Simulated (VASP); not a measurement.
Ni, 5 atoms in the cell. The cell holds a slab with vacuum, 5 atoms: a = 2.422 Å, b = 3.425 Å, c = 20.844 Å, α = 90.00°, β = 90.00°, γ = 90.00°. 

```yaml
Program: VASP 6.6.1
Task: single point
Functional: LDA
Potentials_or_basis: VASP PAW LDA potentials, release 64 (Ni)
Cutoff: 520 eV
k_mesh: 15 × 11 × 1
Occupations: fermi-dirac, width 0.1 eV
Spin: collinear spin, ferromagnetic start
Starting_moments: "[1.0, 1.0, 1.0, 1.0, 1.0] μB"
Dipole_correction: yes
Further_INCAR_settings: ALGO = Normal; EDIFF = 1e-07; NBANDS = 37
```

Potentials or basis: VASP PAW LDA potentials, release 64 (Ni).

Launch:

```bash
$ cat potpaw_LDA.64/Ni/POTCAR > POTCAR
$ mpirun -np 1 vasp_std > vasp.out
```

Hardware: 1 thread of Oxide Virtual Turin-like Processor (shared host).

Problem. How long does it take, and how much memory?

Solution. Wall time 29 min on 1 thread of Oxide Virtual Turin-like Processor, on a shared host, peak memory 0.48 GiB. Counts: scf iterations 34, k points 48.
